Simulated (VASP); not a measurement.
# AlNi (Pm-3m) in VASP: single point with PBE

Aim: the single point of AlNi with PBE.

Everything below comes from runs of VASP 6.6.1. Logs are shortened: lines on timing, memory, paths and dates and some standing lists are left out, and cuts for length are marked.

## (1) The cell of the first run

Symmetry: Pm-3m, No. 221, cubic system. Conventional cell: a = 2.881 Å, b = 2.881 Å, c = 2.881 Å, α = 90.00°, β = 90.00°, γ = 90.00°. Al (site symmetry m-3m) has 8 Ni at 2.50 Å and 6 Al at 2.88 Å within 3.3 Å. Ni (site symmetry m-3m) has 8 Al at 2.50 Å and 6 Ni at 2.88 Å within 3.3 Å.

## (2) Single point, PBE, collinear spin, ferromagnetic start

INCAR reads:

```
SYSTEM = AlNi
  PREC = Accurate
  ENCUT = 600
  EDIFF = 1E-6
  ISMEAR = -1
  SIGMA = 0.3
  LREAL = .FALSE.
  LASPH = .TRUE.
  NELM = 200
  ALGO = Normal
  ISIF = 2
  LWAVE = .FALSE.
  LCHARG = .FALSE.
  ISPIN = 2
  MAGMOM = 0 1.5
  LORBIT = 11
  LMAXMIX = 4
  GGA = PE
  NBANDS = 18
  GGA_COMPAT = .FALSE.
```

KPOINTS reads:

```
Automatic mesh
0
G
  8 8 8
  0 0 0
```

POSCAR reads:

```
AlNi
1.0
    2.8810000000      0.0000000000      0.0000000000
    0.0000000000      2.8810000000      0.0000000000
    0.0000000000      0.0000000000      2.8810000000
Al Ni
1 1
Direct
    0.0000000000      0.0000000000      0.0000000000
    0.5000000000      0.5000000000      0.5000000000
```

Potentials or basis: VASP PAW PBE potentials, release 64 (Al, Ni).

The run is started by

```console
$ cat potpaw_PBE.64/Al/POTCAR potpaw_PBE.64/Ni/POTCAR > POTCAR
$ mpirun -np 1 vasp_std > vasp.out
```

OUTCAR:

```text
SYSTEM = AlNi
   PREC = Accurate
   ENCUT = 600
   EDIFF = 1E-6
   ISMEAR = -1
   LREAL = .FALSE.
   LASPH = .TRUE.
   NELM = 200
   ISIF = 2
   ISPIN = 2
   LORBIT = 11
   GGA = PE

 ion  position               nearest neighbor table
   1  0.000  0.000  0.000-   2 2.50   2 2.50   2 2.50   2 2.50   2 2.50   2 2.50   2 2.50   2 2.50

   2  0.500  0.500  0.500-   1 2.50   1 2.50   1 2.50   1 2.50   1 2.50   1 2.50   1 2.50   1 2.50

  LATTYP: Found a simple cubic cell.
 ALAT       =     2.8810000000

  Lattice vectors:

 A1 = (   2.8810000000,   0.0000000000,   0.0000000000)
 A2 = (   0.0000000000,   2.8810000000,   0.0000000000)
 A3 = (   0.0000000000,   0.0000000000,   2.8810000000)

Analysis of symmetry for initial positions (statically):
=====================================================================
 Subroutine PRICEL returns:
 Original cell was already a primitive cell.

 Routine SETGRP: Setting up the symmetry group for a
 simple cubic supercell.

 Subroutine GETGRP returns: Found 48 space group operations
 (whereof 48 operations were pure point group operations)
 out of a pool of 48 trial point group operations.

The static configuration has the point symmetry O_h .

Analysis of symmetry for dynamics (positions and initial velocities):
=====================================================================
 Subroutine PRICEL returns:
 Original cell was already a primitive cell.

 Routine SETGRP: Setting up the symmetry group for a
 simple cubic supercell.

 Subroutine GETGRP returns: Found 48 space group operations
 (whereof 48 operations were pure point group operations)
 out of a pool of 48 trial point group operations.

The dynamic configuration has the point symmetry O_h .

Analysis of structural, dynamic, and magnetic symmetry:
=====================================================================
 Subroutine PRICEL returns:
 Original cell was already a primitive cell.

 Routine SETGRP: Setting up the symmetry group for a
 simple cubic supercell.

 Subroutine GETGRP returns: Found 48 space group operations
 (whereof 48 operations were pure point group operations)
 out of a pool of 48 trial point group operations.

The overall configuration has the point symmetry O_h .

 Subroutine INISYM returns: Found 48 space group operations
 (whereof 48 operations are pure point group operations),
 and found     1 'primitive' translations

----------------------------------------------------------------------------------------

                                     Primitive cell

  volume of cell :      23.9128

  direct lattice vectors                    reciprocal lattice vectors
     2.881000000  0.000000000  0.000000000     0.347101701  0.000000000  0.000000000
     0.000000000  2.881000000  0.000000000     0.000000000  0.347101701  0.000000000
     0.000000000  0.000000000  2.881000000     0.000000000  0.000000000  0.347101701

  length of vectors
     2.881000000  2.881000000  2.881000000     0.347101701  0.347101701  0.347101701

  position of ions in fractional coordinates (direct lattice)
     0.000000000  0.000000000  0.000000000
     0.500000000  0.500000000  0.500000000

  ion indices of the primitive-cell ions
   primitive index   ion index
                 1           1
                 2           2

----------------------------------------------------------------------------------------

 KPOINTS: Automatic mesh

Automatic generation of k-mesh.
 Grid dimensions read from file:
 generate k-points for:    8    8    8

 Generating k-lattice:

  Cartesian coordinates                     Fractional coordinates (reciprocal lattice)
     0.043387713  0.000000000  0.000000000     0.125000000  0.000000000  0.000000000
     0.000000000  0.043387713  0.000000000     0.000000000  0.125000000  0.000000000
     0.000000000  0.000000000  0.043387713     0.000000000  0.000000000  0.125000000

  Length of vectors
     0.043387713  0.043387713  0.043387713

  Shift w.r.t. Gamma in fractional coordinates (k-lattice)
     0.000000000  0.000000000  0.000000000

 Subroutine IBZKPT returns following result:
 ===========================================

 Found     35 irreducible k-points:

 Following reciprocal coordinates:
            Coordinates               Weight
  0.000000  0.000000  0.000000      1.000000
  0.125000  0.000000  0.000000      6.000000
  0.250000  0.000000  0.000000      6.000000
  0.375000  0.000000  0.000000      6.000000
  0.500000  0.000000  0.000000      3.000000
  0.125000  0.125000  0.000000     12.000000
[... 16 lines left out ...]
  0.375000  0.375000  0.125000     24.000000
  0.500000  0.375000  0.125000     24.000000
 [... further k-points ...]
   k-points           NKPTS =     35   k-points in BZ     NKDIM =     35   number of bands    NBANDS=     18
   number of dos      NEDOS =    301   number of ions     NIONS =      2
   total plane-waves  NPLWV =  13824
   dimension x,y,z NGX =    24 NGY =   24 NGZ =   24
   dimension x,y,z NGXF=    48 NGYF=   48 NGZF=   48
   ions per type =               1   1
   NGX,Y,Z   is equivalent  to a cutoff of  13.85, 13.85, 13.85 a.u.
   NGXF,Y,Z  is equivalent  to a cutoff of  27.70, 27.70, 27.70 a.u.
 SYSTEM =  AlNi
   PREC   = accura    normal or accurate (medium, high low for compatibility)
   ISTART =      0    job   : 0-new  1-cont  2-samecut
   ICHARG =      2    charge: 1-file 2-atom 10-const
   ISPIN  =      2    spin polarized calculation?
   LNONCOLLINEAR =      F non collinear calculations
   LSORBIT =      F    spin-orbit coupling
   LASPH  =      T    aspherical Exc in radial PAW
   ENCUT  =  600.0 eV  44.10 Ry    6.64 a.u.   5.75  5.75  5.75*2*pi/ulx,y,z
   NELM   =    200;   NELMIN=  2; NELMDL= -5     # of ELM steps
   EDIFF  = 0.1E-05   stopping-criterion for ELM
   LREAL  =      F    real-space projection
   EDIFFG = 0.1E-04   stopping-criterion for IOM
   NSW    =      0    number of steps for IOM
   IBRION =     -1    ionic relax: 0-MD 1-quasi-New 2-CG
   NFREE  =      0    steps in history (QN), initial steepest desc. (CG)
   ISIF   =      2    stress and relaxation
   ISYM   =      2    0-nonsym 1-usesym 2-fastsym
   POTIM  = 0.5000    time-step for ionic-motion
   TEBEG  =    0.0;   TEEND  =   0.0 temperature during run
   PSTRESS=    0.0 pullay stress
   NELECT =      13.0000    total number of electrons
   NUPDOWN=      -1.0000    fix difference up-down
   EMIN   =  10.00;   EMAX   =-10.00  energy-range for DOS
   EFERMI =   0.00;   METHOD = LEGACY
   ISMEAR =    -1;   SIGMA  =   0.30  broadening in eV -4-tet -1-fermi 0-gaus
   EFERMI_NEDOS =   21; number of points for ismear=-14 and -15
   IALGO  =     38    algorithm
   IMIX   =      4    mixing-type and parameters
     AMIX     =   0.40;   BMIX     =  1.00
     AMIX_MAG =   1.60;   BMIX_MAG =  1.00
  volume/ion in A,a.u.               =      11.96        80.69
  Fermi-wavevector in a.u.,A,eV,Ry     =   1.336122  2.524904 24.289410  1.785221
  Thomas-Fermi vector in A             =   2.464773
   LORBIT       =     11    0 simple, 1 ext, 2 COOP (PROOUT), +10 PAW based schemes
   GGA     = PE    functional components
   LHFCALC =     F    Hartree Fock is set to
   AEXX    =    0.0000 exact exchange contribution
   IVDW    =     0    specifies the selected vdW correction
   LEPSILON=     F    determine dielectric tensor
   LRPA    =     F    only Hartree local field effects (RPA)
 spin polarized calculation
  energy-cutoff  :      600.00
  volume of cell :       23.91
 maximum number of plane-waves:       840
 NGX is ok and might be reduce to    24

 number of electron      13.0000015 magnetization      -0.0016910

 number of electron      13.0000015 magnetization       0.0001318

 Free energy of the ion-electron system (eV)
  ---------------------------------------------------
  ext. energy  EPLUGINS =         0.00000000
  ---------------------------------------------------
  free energy    TOTEN  =       -10.66479642 eV

  energy without entropy =      -10.41702745  energy(sigma->0) =      -10.54091194

 E-fermi :  10.0985     XC(G=0): -12.0507

 val. band max:       10.0428676533   @ k =   0.5000   0.3750   0.3750
 cond. band min:      10.3264473673   @ k =   0.5000   0.3750   0.3750
 fundamental gap:      0.2835797141
 Fermi energy:        10.0984924533

 spin component 1

 k-point     1 :       0.0000    0.0000    0.0000
  band No.  band energies     occupation
      1      -1.1104      1.00000
      2       6.7575      0.99999
      3       6.7575      0.99999
      4       8.4330      0.99613
      5       8.4330      0.99613
      6       8.4330      0.99613
[... 10 lines left out ...]
     17      33.3684      0.00000
     18      33.3684      0.00000
[... 463 lines left out ...]
 k-point    24 :       0.5000    0.3750    0.1250
  band No.  band energies     occupation
      1       4.5349      1.00000
      2       5.7446      1.00000
      3       6.8881      0.99998
      4       7.3978      0.99988
      5       8.1598      0.99844
      6       8.4214      0.99628
[... 10 lines left out ...]
     17      33.9978      0.00000
     18      36.7503      0.00000

 [... further k-points ...]

 spin component 2

 k-point     1 :       0.0000    0.0000    0.0000
  band No.  band energies     occupation
      1      -1.1105      1.00000
      2       6.7575      0.99999
      3       6.7575      0.99999
      4       8.4330      0.99613
      5       8.4330      0.99613
      6       8.4330      0.99613
[... 10 lines left out ...]
     17      33.3684      0.00000
     18      33.3684      0.00000
[... 463 lines left out ...]
 k-point    24 :       0.5000    0.3750    0.1250
  band No.  band energies     occupation
      1       4.5349      1.00000
      2       5.7445      1.00000
      3       6.8881      0.99998
      4       7.3978      0.99988
      5       8.1598      0.99844
      6       8.4213      0.99628
[... 10 lines left out ...]
     17      33.9977      0.00000
     18      36.7502      0.00000

 [... further k-points ...]

------------------------ aborting loop because EDIFF is reached ----------------------------------------

  FORCE on cell =-STRESS in cart. coord.  units (eV):
  Direction    XX          YY          ZZ          XY          YZ          ZX
  --------------------------------------------------------------------------------------
  -------------------------------------------------------------------------------------
  Total        0.4195251      0.4195251      0.4195251     -0.0000000      0.0000000     -0.0000000
  in kB       28.1085698     28.1085698     28.1085698     -0.0000000      0.0000000     -0.0000000
  external PRESSURE =      28.1085698 kB  Pullay stress =       0.0000000 kB

 VOLUME and BASIS-vectors are now :
 -----------------------------------------------------------------------------
  energy-cutoff  :      600.00
  volume of cell :       23.91
      direct lattice vectors                 reciprocal lattice vectors
     2.881000000  0.000000000  0.000000000     0.347101701  0.000000000  0.000000000
     0.000000000  2.881000000  0.000000000     0.000000000  0.347101701  0.000000000
     0.000000000  0.000000000  2.881000000     0.000000000  0.000000000  0.347101701

 POSITION                                       TOTAL-FORCE (eV/Angst)
 -----------------------------------------------------------------------------------
      0.00000      0.00000      0.00000         0.000000      0.000000      0.000000
      1.44050      1.44050      1.44050         0.000000      0.000000      0.000000
 -----------------------------------------------------------------------------------
    total drift:                                0.000000      0.000000     -0.000000

  FREE ENERGIE OF THE ION-ELECTRON SYSTEM (eV)
  ---------------------------------------------------
  free  energy   TOTEN  =       -10.6647964236 eV

  energy  without entropy=      -10.4170274530  energy(sigma->0) =      -10.54091194

 total charge

# of ion       s       p       d       tot
------------------------------------------
    1        0.384   0.416   0.000   0.800
    2        0.475   0.522   8.461   9.458
--------------------------------------------------
tot          0.859   0.938   8.461  10.258

 magnetization (x)

# of ion       s       p       d       tot
------------------------------------------
    1        0.000   0.000   0.000   0.000
    2       -0.000  -0.000  -0.000  -0.000
--------------------------------------------------
tot          0.000   0.000  -0.000  -0.000
```

Wall time 19 s (1 thread of Intel Xeon 8481C, shared host); peak memory 0.17 GiB.

What came out:

| Item | Value |
| --- | --- |
| Free energy | -10.6648 eV |
| Pressure | 2.8 GPa |
| Net moment | 0.00 μB per cell |
| Valence electrons inside the program's atomic spheres | Al 0.80; Ni 9.46 |

Caveat: so wide a smearing shifts energies and pressures; the moments typed at the start vanished in this run.
